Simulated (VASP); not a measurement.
# B2O3 (Cmc2_1) in VASP: single point with LDA

Aim: the single point of B2O3 with LDA.

All numbers are computed with VASP 6.6.1; they aren't measurements. Logs are shortened: lines on timing, memory, paths and dates and some standing lists are left out, and cuts for length are marked.

### 1 The cell of the first run

Symmetry: Cmc2_1, No. 36, orthorhombic system. The conventional cell has a = 7.817 Å, b = 4.618 Å, c = 4.133 Å, α = 90.00°, β = 90.00°, γ = 90.00°. B (site symmetry 1) has 4 O at 1.37 to 1.51 Å within 1.8 Å. O (site symmetry m) has 2 B at 1.37 Å within 1.8 Å. Within 2.0 Å of O (site symmetry 1) lie 3 B at 1.49 to 1.51 Å.

### 2 Single point, LDA

File INCAR:

```
SYSTEM = B2O3
PREC = Accurate ; ENCUT = 600
EDIFF = 1E-6 ; ISMEAR = 0
SIGMA = 0.02 ; LREAL = .FALSE.
LASPH = .TRUE. ; NELM = 120
ALGO = Normal ; ISIF = 2
LWAVE = .FALSE. ; LCHARG = .TRUE.
LELF = .TRUE. ; LVHAR = .TRUE.
NBANDS = 35 ; GGA_COMPAT = .FALSE.
```

File KPOINTS:

```
Automatic mesh
0
G
  6 6 6
  0 0 0
```

File POSCAR:

```
B2O3
1.0
    3.9086529600     -2.3092248100      0.0000000000
    3.9086529600      2.3092248100      0.0000000000
    0.0000000000      0.0000000000      4.1334285000
B O
4 6
Direct
    0.0083319794      0.3233349097      0.5675307933
    0.9916680206      0.6766650903      0.0675307933
    0.3233349097      0.0083319794      0.0675307933
    0.6766650903      0.9916680206      0.5675307933
    0.7617371766      0.2382628234      0.5043285648
    0.2382628234      0.7617371766      0.0043285648
    0.9170347062      0.6592434176      0.4166059192
    0.0829652938      0.3407565824      0.9166059192
    0.6592434176      0.9170347062      0.9166059192
    0.3407565824      0.0829652938      0.4166059192
```

Potentials or basis: VASP PAW LDA potentials, release 64 (B, O).

On the command line:

```bash
$ cat potpaw_LDA.64/B/POTCAR potpaw_LDA.64/O/POTCAR > POTCAR
$ mpirun -np 1 vasp_std > vasp.out
```

OUTCAR:

```text
SYSTEM = B2O3
   PREC = Accurate
   ENCUT = 600
   EDIFF = 1E-6
   ISMEAR = 0
   LREAL = .FALSE.
   LASPH = .TRUE.
   NELM = 120
   ISIF = 2

 ion  position               nearest neighbor table
   1  0.008  0.323  0.568-   5 1.37   8 1.49  10 1.51   7 1.51
   2  0.992  0.677  0.068-   6 1.37   7 1.49   9 1.51   8 1.51
   3  0.323  0.008  0.068-   6 1.37  10 1.49   8 1.51   9 1.51
   4  0.677  0.992  0.568-   5 1.37   9 1.49   7 1.51  10 1.51
   5  0.762  0.238  0.504-   1 1.37   4 1.37
   6  0.238  0.762  0.004-   2 1.37   3 1.37
   7  0.917  0.659  0.417-   2 1.49   4 1.51   1 1.51
   8  0.083  0.341  0.917-   1 1.49   3 1.51   2 1.51
   9  0.659  0.917  0.917-   4 1.49   2 1.51   3 1.51
  10  0.341  0.083  0.417-   3 1.49   1 1.51   4 1.51

  LATTYP: Found a base centered orthorhombic cell.
 ALAT       =     4.6184496200
 B/A-ratio  =     1.6926255699
 C/A-ratio  =     0.8949818316

  Lattice vectors:

 A1 = (  -3.9086529600,  -2.3092248100,   0.0000000000)
 A2 = (   3.9086529600,  -2.3092248100,   0.0000000000)
 A3 = (   0.0000000000,   0.0000000000,   4.1334285000)

Analysis of symmetry for initial positions (statically):
=====================================================================
 Subroutine PRICEL returns:
 Original cell was already a primitive cell.

 Routine SETGRP: Setting up the symmetry group for a
 base centered orthorhombic supercell.

 Subroutine GETGRP returns: Found  4 space group operations
 (whereof  2 operations were pure point group operations)
 out of a pool of  8 trial point group operations.

The static configuration has the point symmetry C_1h.
 The point group associated with its full space group is C_2v.

Analysis of symmetry for dynamics (positions and initial velocities):
=====================================================================
 Subroutine PRICEL returns:
 Original cell was already a primitive cell.

 Routine SETGRP: Setting up the symmetry group for a
 base centered orthorhombic supercell.

 Subroutine GETGRP returns: Found  4 space group operations
 (whereof  2 operations were pure point group operations)
 out of a pool of  8 trial point group operations.

The dynamic configuration has the point symmetry C_1h.
 The point group associated with its full space group is C_2v.

 Subroutine INISYM returns: Found  4 space group operations
 (whereof  2 operations are pure point group operations),
 and found     1 'primitive' translations

----------------------------------------------------------------------------------------

                                     Primitive cell

  volume of cell :      74.6163

  direct lattice vectors                    reciprocal lattice vectors
     3.908652960 -2.309224810  0.000000000     0.127921308 -0.216522877  0.000000000
     3.908652960  2.309224810  0.000000000     0.127921308  0.216522877  0.000000000
     0.000000000  0.000000000  4.133428500     0.000000000  0.000000000  0.241929914

  length of vectors
     4.539833387  4.539833387  4.133428500     0.251487609  0.251487609  0.241929914

  position of ions in fractional coordinates (direct lattice)
     0.008331979  0.323334910  0.567530793
     0.991668021  0.676665090  0.067530793
     0.323334910  0.008331979  0.067530793
     0.676665090  0.991668021  0.567530793
     0.761737177  0.238262823  0.504328565
     0.238262823  0.761737177  0.004328565
     0.917034706  0.659243418  0.416605919
     0.082965294  0.340756582  0.916605919
     0.659243418  0.917034706  0.916605919
     0.340756582  0.082965294  0.416605919

  ion indices of the primitive-cell ions
   primitive index   ion index
                 1           1
                 2           2
                 3           3
                 4           4
                 5           5
                 6           6
                 7           7
                 8           8
                 9           9
                10          10

----------------------------------------------------------------------------------------

 KPOINTS: Automatic mesh

Automatic generation of k-mesh.
 Grid dimensions read from file:
 generate k-points for:    6    6    6

 Generating k-lattice:

  Cartesian coordinates                     Fractional coordinates (reciprocal lattice)
     0.021320218 -0.036087146  0.000000000     0.166666667 -0.000000000  0.000000000
     0.021320218  0.036087146  0.000000000    -0.000000000  0.166666667  0.000000000
     0.000000000  0.000000000  0.040321652     0.000000000  0.000000000  0.166666667

  Length of vectors
     0.041914601  0.041914601  0.040321652

  Shift w.r.t. Gamma in fractional coordinates (k-lattice)
     0.000000000  0.000000000  0.000000000

 Subroutine IBZKPT returns following result:
 ===========================================

 Found     52 irreducible k-points:

 Following reciprocal coordinates:
            Coordinates               Weight
  0.000000  0.000000  0.000000      1.000000
  0.166667 -0.000000  0.000000      4.000000
  0.333333  0.000000  0.000000      4.000000
  0.500000 -0.000000  0.000000      2.000000
  0.166667  0.166667  0.000000      2.000000
  0.333333  0.166667  0.000000      4.000000
[... 16 lines left out ...]
  0.333333  0.333333  0.166667      4.000000
  0.500000  0.333333  0.166667      8.000000
 [... further k-points ...]
   k-points           NKPTS =     52   k-points in BZ     NKDIM =     52   number of bands    NBANDS=     35
   number of dos      NEDOS =    301   number of ions     NIONS =     10
   total plane-waves  NPLWV =  46656
   dimension x,y,z NGX =    36 NGY =   36 NGZ =   36
   dimension x,y,z NGXF=    72 NGYF=   72 NGZF=   72
   ions per type =               4   6
   NGX,Y,Z   is equivalent  to a cutoff of  13.18, 13.18, 14.48 a.u.
   NGXF,Y,Z  is equivalent  to a cutoff of  26.37, 26.37, 28.96 a.u.
 SYSTEM =  B2O3
   PREC   = accura    normal or accurate (medium, high low for compatibility)
   ISTART =      0    job   : 0-new  1-cont  2-samecut
   ICHARG =      2    charge: 1-file 2-atom 10-const
   ISPIN  =      1    spin polarized calculation?
   LNONCOLLINEAR =      F non collinear calculations
   LSORBIT =      F    spin-orbit coupling
   LASPH  =      T    aspherical Exc in radial PAW
   ENCUT  =  600.0 eV  44.10 Ry    6.64 a.u.   9.07  9.07  8.26*2*pi/ulx,y,z
   NELM   =    120;   NELMIN=  2; NELMDL= -5     # of ELM steps
   EDIFF  = 0.1E-05   stopping-criterion for ELM
   LREAL  =      F    real-space projection
   EDIFFG = 0.1E-04   stopping-criterion for IOM
   NSW    =      0    number of steps for IOM
   IBRION =     -1    ionic relax: 0-MD 1-quasi-New 2-CG
   NFREE  =      0    steps in history (QN), initial steepest desc. (CG)
   ISIF   =      2    stress and relaxation
   ISYM   =      2    0-nonsym 1-usesym 2-fastsym
   POTIM  = 0.5000    time-step for ionic-motion
   TEBEG  =    0.0;   TEEND  =   0.0 temperature during run
   PSTRESS=    0.0 pullay stress
   NELECT =      48.0000    total number of electrons
   NUPDOWN=      -1.0000    fix difference up-down
   EMIN   =  10.00;   EMAX   =-10.00  energy-range for DOS
   EFERMI =   0.00;   METHOD = LEGACY
   ISMEAR =     0;   SIGMA  =   0.02  broadening in eV -4-tet -1-fermi 0-gaus
   EFERMI_NEDOS =   21; number of points for ismear=-14 and -15
   IALGO  =     38    algorithm
   IMIX   =      4    mixing-type and parameters
     AMIX     =   0.40;   BMIX     =  1.00
     AMIX_MAG =   1.60;   BMIX_MAG =  1.00
  volume/ion in A,a.u.               =       7.46        50.35
  Fermi-wavevector in a.u.,A,eV,Ry     =   1.413223  2.670604 27.173541  1.997199
  Thomas-Fermi vector in A             =   2.534891
   LORBIT       =      0    0 simple, 1 ext, 2 COOP (PROOUT), +10 PAW based schemes
   GGA     = CA    functional components
   LHFCALC =     F    Hartree Fock is set to
   AEXX    =    0.0000 exact exchange contribution
   IVDW    =     0    specifies the selected vdW correction
   LEPSILON=     F    determine dielectric tensor
   LRPA    =     F    only Hartree local field effects (RPA)
 non-spin polarized calculation
 Gauss-broadening in eV      SIGMA  =   0.02
  energy-cutoff  :      600.00
  volume of cell :       74.62
 maximum number of plane-waves:      2510
   NGX = 19   NGY = 19   NGZ = 17

 number of electron      47.9999994 magnetization

 Free energy of the ion-electron system (eV)
  ---------------------------------------------------
  ext. energy  EPLUGINS =         0.00000000
  ---------------------------------------------------
  free energy    TOTEN  =       -89.22628189 eV

  energy without entropy =      -89.22628189  energy(sigma->0) =      -89.22628189

 E-fermi :   2.8954     XC(G=0): -11.6510

 val. band max:        2.7178071025   @ k =  -0.1667   0.1667   0.3333
 cond. band min:      11.0419807387   @ k =   0.0000   0.0000   0.0000
 fundamental gap:      8.3241736362
 Fermi energy:         2.8953606405

 k-point     1 :       0.0000    0.0000    0.0000
  band No.  band energies     occupation
      1     -19.2582      2.00000
      2     -16.2324      2.00000
      3     -16.1016      2.00000
      4     -15.8576      2.00000
      5     -14.9728      2.00000
      6     -14.8761      2.00000
[... 27 lines left out ...]
     34      15.7369      0.00000
     35      16.4588      0.00000

 k-point     2 :       0.1667   -0.0000    0.0000
  band No.  band energies     occupation
      1     -19.1294      2.00000
      2     -16.6401      2.00000
      3     -16.1481      2.00000
      4     -15.5850      2.00000
      5     -15.0179      2.00000
      6     -14.9016      2.00000
[... 27 lines left out ...]
     34      16.1794      0.00000
     35      16.2566      0.00000

 k-point     3 :       0.3333    0.0000    0.0000
  band No.  band energies     occupation
      1     -18.7573      2.00000
      2     -17.3978      2.00000
      3     -15.9236      2.00000
      4     -15.4868      2.00000
      5     -15.0966      2.00000
      6     -15.0100      2.00000
[... 27 lines left out ...]
     34      16.0710      0.00000
     35      16.4174      0.00000

 k-point     4 :       0.5000   -0.0000    0.0000
  band No.  band energies     occupation
      1     -18.2953      2.00000
      2     -18.0039      2.00000
      3     -15.6808      2.00000
      4     -15.5973      2.00000
      5     -15.1466      2.00000
      6     -15.0744      2.00000
[... 27 lines left out ...]
     34      16.1925      0.00000
     35      16.6843      0.00000

 k-point     5 :       0.1667    0.1667    0.0000
  band No.  band energies     occupation
      1     -19.1704      2.00000
      2     -16.2110      2.00000
      3     -16.1999      2.00000
      4     -15.9258      2.00000
      5     -15.0078      2.00000
      6     -14.9317      2.00000
[... 638 lines left out ...]
 k-point    22 :      -0.1667    0.1667    0.1667
  band No.  band energies     occupation
      1     -18.7078      2.00000
      2     -17.1829      2.00000
      3     -16.3058      2.00000
      4     -15.6081      2.00000
      5     -15.1056      2.00000
      6     -14.8360      2.00000
[... 27 lines left out ...]
     34      16.1117      0.00000
     35      16.1831      0.00000

 k-point    23 :       0.3333    0.3333    0.1667
  band No.  band energies     occupation
      1     -18.8274      2.00000
      2     -16.4253      2.00000
      3     -16.3798      2.00000
      4     -16.0630      2.00000
      5     -15.2254      2.00000
      6     -14.9427      2.00000
[... 27 lines left out ...]
     34      16.1870      0.00000
     35      16.5605      0.00000

 k-point    24 :       0.5000    0.3333    0.1667
  band No.  band energies     occupation
      1     -18.6328      2.00000
      2     -16.9617      2.00000
      3     -16.2230      2.00000
      4     -15.9056      2.00000
      5     -15.3434      2.00000
      6     -14.9352      2.00000
[... 27 lines left out ...]
     34      16.4089      0.00000
     35      16.7480      0.00000

 [... further k-points ...]

------------------------ aborting loop because EDIFF is reached ----------------------------------------

  FORCE on cell =-STRESS in cart. coord.  units (eV):
  Direction    XX          YY          ZZ          XY          YZ          ZX
  --------------------------------------------------------------------------------------
  -------------------------------------------------------------------------------------
  Total       -1.4374113     -1.4451447     -2.0876707      0.0000000      0.0000000      0.0000000
  in kB      -30.8644039    -31.0304560    -44.8269118      0.0000000      0.0000000      0.0000000
  external PRESSURE =     -35.5739239 kB  Pullay stress =       0.0000000 kB

 VOLUME and BASIS-vectors are now :
 -----------------------------------------------------------------------------
  energy-cutoff  :      600.00
  volume of cell :       74.62
      direct lattice vectors                 reciprocal lattice vectors
     3.908652960 -2.309224810  0.000000000     0.127921308 -0.216522877  0.000000000
     3.908652960  2.309224810  0.000000000     0.127921308  0.216522877  0.000000000
     0.000000000  0.000000000  4.133428500     0.000000000  0.000000000  0.241929914

 POSITION                                       TOTAL-FORCE (eV/Angst)
 -----------------------------------------------------------------------------------
      1.29637      0.72741      2.34585         0.018332      0.021357     -0.006850
      6.52094     -0.72741      0.27913        -0.018332     -0.021357     -0.006850
      1.29637     -0.72741      0.27913         0.018332     -0.021357     -0.006850
      6.52094      0.72741      2.34585        -0.018332      0.021357     -0.006850
      3.90865     -1.20882      2.08461         0.000000      0.005441     -0.008871
      3.90865      1.20882      0.01789         0.000000     -0.005441     -0.008871
      6.16112     -0.59530      1.72201        -0.000636     -0.001096      0.011286
      1.65618      0.59530      3.78873         0.000636      0.001096      0.011286
      6.16112      0.59530      3.78873        -0.000636      0.001096      0.011286
      1.65618     -0.59530      1.72201         0.000636     -0.001096      0.011286
 -----------------------------------------------------------------------------------
    total drift:                               -0.000001     -0.000000     -0.000547

  FREE ENERGIE OF THE ION-ELECTRON SYSTEM (eV)
  ---------------------------------------------------
  free  energy   TOTEN  =       -89.2262818858 eV

  energy  without entropy=      -89.2262818858  energy(sigma->0) =      -89.22628189
```

Run time: 2.8 min. Hardware: 1 thread of AMD EPYC 7R43 (Zen 3), shared host; peak memory 0.2 GiB.

What came out:

- Free energy: -89.2263 eV
- Pressure: -3.6 GPa
- Largest force: 0.029 eV/Å
- Band gap on the k mesh: 8.32 eV (least direct gap 8.56 eV)

Forces in eV/Å, atoms in the order of the input:
```
B    0.018  0.021 -0.007
B   -0.018 -0.021 -0.007
B    0.018 -0.021 -0.007
B   -0.018  0.021 -0.007
O    0.000  0.005 -0.009
O    0.000 -0.005 -0.009
O   -0.001 -0.001  0.011
O    0.001  0.001  0.011
O   -0.001  0.001  0.011
O    0.001 -0.001  0.011
```

Caveat: the cell stands under tension.
